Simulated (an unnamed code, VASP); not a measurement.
## Two plane-wave programs on Al36H

Contents of INCAR:

```
SYSTEM = Al36H
PREC = Accurate
ENCUT = 520
EDIFF = 1E-7
ISMEAR = 0
SIGMA = 0.1
LREAL = Auto
LASPH = .True.
NELM = 60
ALGO = Normal
ISIF = 2
LWAVE = .False.
LCHARG = .False.
LDIPOL = .True.
IDIPOL = 3
DIPOL = 0.5 0.5 0.378
GGA = PE
IVDW = 12
NBANDS = 78
```

Contents of KPOINTS:

```
Automatic mesh
0
Gamma
  6 6 1
  0 0 0
```

Contents of POSCAR:

```
Al36H
1.0
    5.6288445219      0.0000000000      0.0000000000
   -2.8144222609      4.8747223499      0.0000000000
    0.0000000000      0.0000000000     35.9073562080
Al H
36 1
Direct
    0.1666666667      0.3333333333      0.1113977865
    0.1666666667      0.8333333333      0.1113977865
    0.6666666667      0.3333333333      0.1113977865
    0.6666666667      0.8333333333      0.1113977865
    0.0000000000      0.0000000000      0.1757372983
    0.0000000000      0.5000000000      0.1757372983
    0.5000000000      0.0000000000      0.1757372983
    0.5000000000      0.5000000000      0.1757372983
    0.3333333333      0.1666666667      0.2400768102
    0.3333333333      0.6666666667      0.2400768102
    0.8333333333      0.1666666667      0.2400768102
    0.8333333333      0.6666666667      0.2400768102
    0.0000000000      0.0000000000      0.3044163221
    0.0000000000      0.5000000000      0.3044163221
    0.5000000000      0.0000000000      0.3044163221
    0.5000000000      0.5000000000      0.3044163221
    0.1666666667      0.3333333333      0.3682539347
    0.1666666667      0.8333333333      0.3682539347
    0.6666666667      0.3333333333      0.3682539347
    0.6666666667      0.8333333333      0.3682539347
    0.0000000000      0.0000000000      0.4320699059
    0.0000000000      0.5000000000      0.4320699059
    0.5000000000      0.0000000000      0.4320699059
    0.5000000000      0.5000000000      0.4320699059
    0.3333333333      0.1666666667      0.4967844642
    0.3333333333      0.6666666667      0.4967844642
    0.8333333333      0.1666666667      0.4967844642
    0.8333333333      0.6666666667      0.4967844642
    0.0000000000      0.0000000000      0.5611166564
    0.0000000000      0.5000000000      0.5611166564
    0.5000000000      0.0000000000      0.5611166564
    0.5000000000      0.5000000000      0.5611166564
    0.1666666667      0.3333333333      0.6268174153
    0.1666666667      0.8333333333      0.6268174153
    0.6666666667      0.3333333333      0.6268174153
    0.6666666667      0.8333333333      0.6268174153
    0.5000000000      0.5000000000      0.7047958658
```

Input for the unnamed code:

```yaml
crystal:
  lattice:
    - [5.6288445219, 0.0, 0.0]
    - [-2.8144222609, 4.8747223499, 0.0]
    - [0.0, 0.0, 35.907356208]
  atoms:
    - { symbol: Al, position: [0.1666666667, 0.3333333333, 0.1113977865] }
    - { symbol: Al, position: [0.1666666667, 0.8333333333, 0.1113977865] }
    - { symbol: Al, position: [0.6666666667, 0.3333333333, 0.1113977865] }
    - { symbol: Al, position: [0.6666666667, 0.8333333333, 0.1113977865] }
    - { symbol: Al, position: [0.0, 0.0, 0.1757372983] }
    - { symbol: Al, position: [0.0, 0.5, 0.1757372983] }
    - { symbol: Al, position: [0.5, 0.0, 0.1757372983] }
    - { symbol: Al, position: [0.5, 0.5, 0.1757372983] }
    - { symbol: Al, position: [0.3333333333, 0.1666666667, 0.2400768102] }
    - { symbol: Al, position: [0.3333333333, 0.6666666667, 0.2400768102] }
    - { symbol: Al, position: [0.8333333333, 0.1666666667, 0.2400768102] }
    - { symbol: Al, position: [0.8333333333, 0.6666666667, 0.2400768102] }
    - { symbol: Al, position: [0.0, 0.0, 0.3044163221] }
    - { symbol: Al, position: [0.0, 0.5, 0.3044163221] }
    - { symbol: Al, position: [0.5, 0.0, 0.3044163221] }
    - { symbol: Al, position: [0.5, 0.5, 0.3044163221] }
    - { symbol: Al, position: [0.1666666667, 0.3333333333, 0.3682539347] }
    - { symbol: Al, position: [0.1666666667, 0.8333333333, 0.3682539347] }
    - { symbol: Al, position: [0.6666666667, 0.3333333333, 0.3682539347] }
    - { symbol: Al, position: [0.6666666667, 0.8333333333, 0.3682539347] }
    - { symbol: Al, position: [0.0, 0.0, 0.4320699059] }
    - { symbol: Al, position: [0.0, 0.5, 0.4320699059] }
    - { symbol: Al, position: [0.5, 0.0, 0.4320699059] }
    - { symbol: Al, position: [0.5, 0.5, 0.4320699059] }
    - { symbol: Al, position: [0.3333333333, 0.1666666667, 0.4967844642] }
    - { symbol: Al, position: [0.3333333333, 0.6666666667, 0.4967844642] }
    - { symbol: Al, position: [0.8333333333, 0.1666666667, 0.4967844642] }
    - { symbol: Al, position: [0.8333333333, 0.6666666667, 0.4967844642] }
    - { symbol: Al, position: [0.0, 0.0, 0.5611166564] }
    - { symbol: Al, position: [0.0, 0.5, 0.5611166564] }
    - { symbol: Al, position: [0.5, 0.0, 0.5611166564] }
    - { symbol: Al, position: [0.5, 0.5, 0.5611166564] }
    - { symbol: Al, position: [0.1666666667, 0.3333333333, 0.6268174153] }
    - { symbol: Al, position: [0.1666666667, 0.8333333333, 0.6268174153] }
    - { symbol: Al, position: [0.6666666667, 0.3333333333, 0.6268174153] }
    - { symbol: Al, position: [0.6666666667, 0.8333333333, 0.6268174153] }
    - { symbol: H, position: [0.5, 0.5, 0.7047958658] }
basis:
  ecutwfc: 420
kpoints:
  mp_grid: { grid: [6, 6, 1] }
hamiltonian:
  xc: pbe
  pseudopotentials: { kind: paw, paw: { folder: soft_1 } }
  dispersion: d3bj
scf:
  occupations: { method: gaussian, width: 0.1 }
output:
  forces: true
  eigenvalues: true
efield:
  axis: 3
  dipole_correction: true
  ramp_width: 0.04
```

Alike in both runs: task single point; functional PBE; dispersion D3(BJ); k mesh 6 × 6 × 1; occupations gaussian, width 0.1 eV; no spin polarisation.

```csv
,VASP,unnamed code
version,VASP 6.6.1,unnamed code
potentials or method,"VASP PAW PBE potentials, release 64 (Al, H)","scalar-relativistic, plane waves, PAW"
plane-wave cutoff (eV),520,420
valence electrons in the cell,109,109
```

```csv
,VASP,unnamed code,unnamed code less VASP
gap on the k mesh at the Fermi level (eV),none,none,-
rms of the force components (eV/Å),0.124,0.124,+0.0001
```

Atom by atom the forces differ by 0.001 eV/Å (rms over components). A gap of «none» marks a metal or a gap that the smearing closes.

Time and hardware:

- unnamed code: 30 s of wall time on 2 threads of an Intel Xeon Platinum 8259CL (Skylake/Cascade Lake), started by `dft run input.yaml --threads 2 --pin off --max-ram 6144MiB --backend cpu --events-out ev --progress --plain --runs-dir out`.

Each time is that of a single run on a host shared with other jobs, which can slow it. A run may also have computed things that aren't shown. The unnamed code was a development build.
